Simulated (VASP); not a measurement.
# Bi2Te3 (R-3m) in VASP: single point with PBE+D3(BJ)

Aim: the single point of Bi2Te3 with PBE+D3(BJ).

Program: VASP 6.6.1. These are calculated values, not measurements. Logs are shortened: lines on timing, memory, paths and dates and some standing lists are left out, and cuts for length are marked.

**The experiment to reproduce.**

From “Vacancy and Antisite-Induced Ferromagnetism in Liquid-Phase Exfoliated Bi2Te3”, 2024, arxiv:2412.10539, for a bulk crystal of Bi2Te3: band gap 0.17 eV.

The results are compared with them further down.

## (1) The cell of the first run

It takes space group R-3m (No. 166, trigonal). Conventional cell: a = 4.384 Å, b = 4.384 Å, c = 30.345 Å, α = 90.00°, β = 90.00°, γ = 120.00°. Within 4.0 Å of Bi (site symmetry 3m) lie 6 Te at 3.07 to 3.24 Å. Te (site symmetry -3m) has 6 Bi at 3.24 Å and 12 Te at 4.38 to 4.53 Å within 4.6 Å. Te (site symmetry 3m) has 3 Bi at 3.07 Å and 3 Te at 3.63 Å within 4.0 Å.

## (2) Single point, PBE+D3(BJ)

INCAR

```
SYSTEM = Bi2Te3
PREC = Accurate
ENCUT = 500
EDIFF = 1E-6
ISMEAR = 0
SIGMA = 0.01
LREAL = .False.
LASPH = .True.
NELM = 120
ALGO = Normal
ISIF = 2
LWAVE = .False.
LCHARG = .False.
GGA = PE
IVDW = 12
NBANDS = 32
GGA_COMPAT = .False.
```

KPOINTS

```
Automatic mesh
0
Gamma
  6 6 6
  0 0 0
```

POSCAR

```
Bi2Te3
1.0
    2.1917606233      1.2654135859     10.1151351798
   -2.1917606233      1.2654135859     10.1151351798
    0.0000000000     -2.5308271717     10.1151351798
Bi Te
2 3
Direct
    0.4000389329      0.4000389329      0.4000389329
    0.5999610671      0.5999610671      0.5999610671
    0.0000000000      0.0000000000      0.0000000000
    0.2094597583      0.2094597583      0.2094597583
    0.7905402417      0.7905402417      0.7905402417
```

Potentials or basis: VASP PAW PBE potentials, release 64 (Bi_d, Te).

Run with:

```bash
cat potpaw_PBE.64/Bi_d/POTCAR potpaw_PBE.64/Te/POTCAR > POTCAR
mpirun -np 1 vasp_std > vasp.out
```

OUTCAR:

```text
SYSTEM = Bi2Te3
   PREC = Accurate
   ENCUT = 500
   EDIFF = 1E-6
   ISMEAR = 0
   LREAL = .False.
   LASPH = .True.
   NELM = 120
   ISIF = 2
   GGA = PE
   IVDW = 12
 IVDW          = 12

 ion  position               nearest neighbor table
   1  0.400  0.400  0.400-   5 3.07   5 3.07   5 3.07   3 3.24   3 3.24   3 3.24
   2  0.600  0.600  0.600-   4 3.07   4 3.07   4 3.07   3 3.24   3 3.24   3 3.24
   3  0.000  0.000  0.000-   2 3.24   2 3.24   1 3.24   1 3.24   2 3.24   1 3.24
   4  0.209  0.209  0.209-   2 3.07   2 3.07   2 3.07   5 3.63   5 3.63   5 3.63
   5  0.791  0.791  0.791-   1 3.07   1 3.07   1 3.07   4 3.63   4 3.63   4 3.63

  LATTYP: Found a trigonal (rhomboedric) cell.
 ALAT       =    10.4269384710
 COS(alpha) =     0.9116304559

  Lattice vectors:

 A1 = (   2.1917606233,   1.2654135859,  10.1151351798)
 A2 = (  -2.1917606233,   1.2654135859,  10.1151351798)
 A3 = (   0.0000000000,  -2.5308271717,  10.1151351798)

Analysis of symmetry for initial positions (statically):
=====================================================================
 Subroutine PRICEL returns:
 Original cell was already a primitive cell.

 Routine SETGRP: Setting up the symmetry group for a
 trigonal (rhombohedral) supercell.

 Subroutine GETGRP returns: Found 12 space group operations
 (whereof 12 operations were pure point group operations)
 out of a pool of 12 trial point group operations.

The static configuration has the point symmetry D_3d.

Analysis of symmetry for dynamics (positions and initial velocities):
=====================================================================
 Subroutine PRICEL returns:
 Original cell was already a primitive cell.

 Routine SETGRP: Setting up the symmetry group for a
 trigonal (rhombohedral) supercell.

 Subroutine GETGRP returns: Found 12 space group operations
 (whereof 12 operations were pure point group operations)
 out of a pool of 12 trial point group operations.

The dynamic configuration has the point symmetry D_3d.

 Subroutine INISYM returns: Found 12 space group operations
 (whereof 12 operations are pure point group operations),
 and found     1 'primitive' translations

----------------------------------------------------------------------------------------

                                     Primitive cell

  volume of cell :     168.3250

  direct lattice vectors                    reciprocal lattice vectors
     2.191760623  1.265413586 10.115135180     0.228127102  0.131709244  0.032953918
    -2.191760623  1.265413586 10.115135180    -0.228127102  0.131709244  0.032953918
     0.000000000 -2.530827172 10.115135180     0.000000000 -0.263418488  0.032953918

  length of vectors
    10.426938471 10.426938471 10.426938471     0.265471770  0.265471770  0.265471770

  position of ions in fractional coordinates (direct lattice)
     0.400038933  0.400038933  0.400038933
     0.599961067  0.599961067  0.599961067
     0.000000000  0.000000000  0.000000000
     0.209459758  0.209459758  0.209459758
     0.790540242  0.790540242  0.790540242

  ion indices of the primitive-cell ions
   primitive index   ion index
                 1           1
                 2           2
                 3           3
                 4           4
                 5           5

----------------------------------------------------------------------------------------

 KPOINTS: Automatic mesh

Automatic generation of k-mesh.
 Grid dimensions read from file:
 generate k-points for:    6    6    6

 Generating k-lattice:

  Cartesian coordinates                     Fractional coordinates (reciprocal lattice)
     0.038021184  0.021951541  0.005492320     0.166666667  0.000000000  0.000000000
    -0.038021184  0.021951541  0.005492320     0.000000000  0.166666667  0.000000000
     0.000000000 -0.043903081  0.005492320     0.000000000  0.000000000  0.166666667

  Length of vectors
     0.044245295  0.044245295  0.044245295

  Shift w.r.t. Gamma in fractional coordinates (k-lattice)
     0.000000000  0.000000000  0.000000000

 Subroutine IBZKPT returns following result:
 ===========================================

 Found     32 irreducible k-points:

 Following reciprocal coordinates:
            Coordinates               Weight
  0.000000  0.000000  0.000000      1.000000
  0.166667  0.000000  0.000000      6.000000
  0.333333  0.000000  0.000000      6.000000
  0.500000  0.000000 -0.000000      3.000000
  0.166667  0.166667  0.000000      6.000000
  0.333333  0.166667 -0.000000     12.000000
[... 16 lines left out ...]
  0.500000  0.500000  0.166667      6.000000
 -0.333333  0.500000  0.166667     12.000000
 [... further k-points ...]
   k-points           NKPTS =     32   k-points in BZ     NKDIM =     32   number of bands    NBANDS=     32
   number of dos      NEDOS =    301   number of ions     NIONS =      5
   total plane-waves  NPLWV = 512000
   dimension x,y,z NGX =    80 NGY =   80 NGZ =   80
   dimension x,y,z NGXF=   160 NGYF=  160 NGZF=  160
   ions per type =               2   3
   NGX,Y,Z   is equivalent  to a cutoff of  12.76, 12.76, 12.76 a.u.
   NGXF,Y,Z  is equivalent  to a cutoff of  25.51, 25.51, 25.51 a.u.
 SYSTEM =  Bi2Te3
   PREC   = accura    normal or accurate (medium, high low for compatibility)
   ISTART =      0    job   : 0-new  1-cont  2-samecut
   ICHARG =      2    charge: 1-file 2-atom 10-const
   ISPIN  =      1    spin polarized calculation?
   LNONCOLLINEAR =      F non collinear calculations
   LSORBIT =      F    spin-orbit coupling
   LASPH  =      T    aspherical Exc in radial PAW
   ENCUT  =  500.0 eV  36.75 Ry    6.06 a.u.  19.01 19.01 19.01*2*pi/ulx,y,z
   NELM   =    120;   NELMIN=  2; NELMDL= -5     # of ELM steps
   EDIFF  = 0.1E-05   stopping-criterion for ELM
   LREAL  =      F    real-space projection
   EDIFFG = 0.1E-04   stopping-criterion for IOM
   NSW    =      0    number of steps for IOM
   IBRION =     -1    ionic relax: 0-MD 1-quasi-New 2-CG
   NFREE  =      0    steps in history (QN), initial steepest desc. (CG)
   ISIF   =      2    stress and relaxation
   ISYM   =      2    0-nonsym 1-usesym 2-fastsym
   POTIM  = 0.5000    time-step for ionic-motion
   TEBEG  =    0.0;   TEEND  =   0.0 temperature during run
   PSTRESS=    0.0 pullay stress
   NELECT =      48.0000    total number of electrons
   NUPDOWN=      -1.0000    fix difference up-down
   EMIN   =  10.00;   EMAX   =-10.00  energy-range for DOS
   EFERMI =   0.00;   METHOD = LEGACY
   ISMEAR =     0;   SIGMA  =   0.01  broadening in eV -4-tet -1-fermi 0-gaus
   EFERMI_NEDOS =   21; number of points for ismear=-14 and -15
   IALGO  =     38    algorithm
   IMIX   =      4    mixing-type and parameters
     AMIX     =   0.40;   BMIX     =  1.00
     AMIX_MAG =   1.60;   BMIX_MAG =  1.00
  volume/ion in A,a.u.               =      33.66       227.18
  Fermi-wavevector in a.u.,A,eV,Ry     =   1.077554  2.036282 15.798033  1.161123
  Thomas-Fermi vector in A             =   2.213469
   LORBIT       =      0    0 simple, 1 ext, 2 COOP (PROOUT), +10 PAW based schemes
   GGA     = PE    functional components
   LHFCALC =     F    Hartree Fock is set to
   AEXX    =    0.0000 exact exchange contribution
   IVDW    =    12    specifies the selected vdW correction
   LEPSILON=     F    determine dielectric tensor
   LRPA    =     F    only Hartree local field effects (RPA)
 non-spin polarized calculation
 Gauss-broadening in eV      SIGMA  =   0.01
  energy-cutoff  :      500.00
  volume of cell :      168.32
 maximum number of plane-waves:      4294
 NGX is ok and might be reduce to    80

 number of electron      48.0000006 magnetization

 Free energy of the ion-electron system (eV)
  ---------------------------------------------------
  ext. energy  EPLUGINS =         0.00000000
  ---------------------------------------------------
  free energy    TOTEN  =       -18.32233891 eV

  energy without entropy =      -18.32233891  energy(sigma->0) =      -18.32233891

 E-fermi :   6.3937     XC(G=0):  -9.3564

 val. band max:        6.2994262941   @ k =   0.0000   0.0000   0.0000
 cond. band min:       6.5628547228   @ k =   0.0000   0.0000   0.0000
 fundamental gap:      0.2634284287
 Fermi energy:         6.3936524310

 k-point     1 :       0.0000    0.0000    0.0000
  band No.  band energies     occupation
      1     -16.9237      2.00000
      2     -16.9237      2.00000
      3     -16.9222      2.00000
      4     -16.9222      2.00000
      5     -16.9144      2.00000
      6     -16.9131      2.00000
[... 24 lines left out ...]
     31      11.1126      0.00000
     32      11.6194      0.00000

 k-point     2 :       0.1667    0.0000    0.0000
  band No.  band energies     occupation
      1     -16.9259      2.00000
      2     -16.9241      2.00000
      3     -16.9211      2.00000
      4     -16.9196      2.00000
      5     -16.9133      2.00000
      6     -16.9119      2.00000
[... 24 lines left out ...]
     31      10.4074      0.00000
     32      11.2767      0.00000

 k-point     3 :       0.3333    0.0000    0.0000
  band No.  band energies     occupation
      1     -16.9312      2.00000
      2     -16.9287      2.00000
      3     -16.9182      2.00000
      4     -16.9161      2.00000
      5     -16.9157      2.00000
      6     -16.9134      2.00000
[... 24 lines left out ...]
     31      10.4598      0.00000
     32      11.4500      0.00000

 k-point     4 :       0.5000    0.0000   -0.0000
  band No.  band energies     occupation
      1     -16.9341      2.00000
      2     -16.9312      2.00000
      3     -16.9180      2.00000
      4     -16.9169      2.00000
      5     -16.9152      2.00000
      6     -16.9145      2.00000
[... 24 lines left out ...]
     31       9.9319      0.00000
     32      11.1021      0.00000

 k-point     5 :       0.1667    0.1667    0.0000
  band No.  band energies     occupation
      1     -16.9259      2.00000
      2     -16.9241      2.00000
      3     -16.9211      2.00000
      4     -16.9196      2.00000
      5     -16.9133      2.00000
      6     -16.9119      2.00000
[... 584 lines left out ...]
     31      10.9516      0.00000
     32      11.0939      0.00000

 k-point    22 :      -0.1667    0.3333    0.1667
  band No.  band energies     occupation
      1     -16.9307      2.00000
      2     -16.9284      2.00000
      3     -16.9202      2.00000
      4     -16.9174      2.00000
      5     -16.9145      2.00000
      6     -16.9127      2.00000
[... 24 lines left out ...]
     31      10.2708      0.00000
     32      12.0858      0.00000

 k-point    23 :       0.5000    0.5000    0.1667
  band No.  band energies     occupation
      1     -16.9311      2.00000
      2     -16.9287      2.00000
      3     -16.9182      2.00000
      4     -16.9161      2.00000
      5     -16.9157      2.00000
      6     -16.9134      2.00000
[... 24 lines left out ...]
     31      10.4152      0.00000
     32      11.2592      0.00000

 k-point    24 :      -0.3333    0.5000    0.1667
  band No.  band energies     occupation
      1     -16.9306      2.00000
      2     -16.9285      2.00000
      3     -16.9202      2.00000
      4     -16.9174      2.00000
      5     -16.9145      2.00000
      6     -16.9127      2.00000
[... 24 lines left out ...]
     31      11.0248      0.00000
     32      11.6008      0.00000

 [... further k-points ...]

------------------------ aborting loop because EDIFF is reached ----------------------------------------

 Edisp (eV)   -2.25220

 E8    (eV) :    -1.0691

  FORCE on cell =-STRESS in cart. coord.  units (eV):
  Direction    XX          YY          ZZ          XY          YZ          ZX
  --------------------------------------------------------------------------------------
  -------------------------------------------------------------------------------------
  Total       0.00802     0.00802    -0.03829     0.00000    -0.00000     0.00000
  in kB       0.07634     0.07634    -0.36442     0.00000    -0.00000     0.00000
  external pressure =       -0.07 kB  Pullay stress =        0.00 kB

 VOLUME and BASIS-vectors are now :
 -----------------------------------------------------------------------------
  energy-cutoff  :      500.00
  volume of cell :      168.32
      direct lattice vectors                 reciprocal lattice vectors
     2.191760623  1.265413586 10.115135180     0.228127102  0.131709244  0.032953918
    -2.191760623  1.265413586 10.115135180    -0.228127102  0.131709244  0.032953918
     0.000000000 -2.530827172 10.115135180     0.000000000 -0.263418488  0.032953918

 POSITION                                       TOTAL-FORCE (eV/Angst)
 -----------------------------------------------------------------------------------
      0.00000      0.00000     12.13934         0.000000     -0.000000     -0.011317
      0.00000      0.00000     18.20606         0.000000      0.000000      0.011317
      0.00000      0.00000      0.00000         0.000000     -0.000000      0.000000
      0.00000      0.00000      6.35614         0.000000     -0.000000     -0.021136
      0.00000      0.00000     23.98926         0.000000      0.000000      0.021136
 -----------------------------------------------------------------------------------
    total drift:                               -0.000000     -0.000000     -0.000000

  FREE ENERGIE OF THE ION-ELECTRON SYSTEM (eV)
  ---------------------------------------------------
  free  energy   TOTEN  =       -20.5745434418 eV

  energy  without entropy=      -20.5745434418  energy(sigma->0) =      -20.57454344
```

Wall time 24 min (1 thread of Oxide Virtual Turin-like, shared host); peak memory 0.89 GiB.

Results:

| Quantity | Value |
| --- | --- |
| Free energy | -20.5745 eV |
| Pressure | 0.0 GPa |
| Largest force | 0.021 eV/Å |
| Band gap on the k mesh | 0.26 eV |
| Dispersion energy per atom | -0.450 eV |

Forces on the atoms (eV/Å):
```
Bi   0.000  0.000 -0.011
Bi   0.000  0.000  0.011
Te   0.000  0.000  0.000
Te   0.000  0.000 -0.021
Te   0.000  0.000  0.021
```

Caveat: spin-orbit coupling is left out, which moves the levels of the heavy elements.

## (3) Comparison with measurements

Step 2. A measured gap of Bi2Te3 is 0.17 eV (quoted in “Vacancy and Antisite-Induced Ferromagnetism in Liquid-Phase Exfoliated Bi2Te3”, 2024, arxiv:2412.10539); the calculated 0.26 eV misses it by +0.09 eV. Spin-orbit coupling on Bi, Te is left out. The value is that of PBE+D3(BJ) on a finite k mesh, which can miss the band edges, without temperature or zero-point motion.
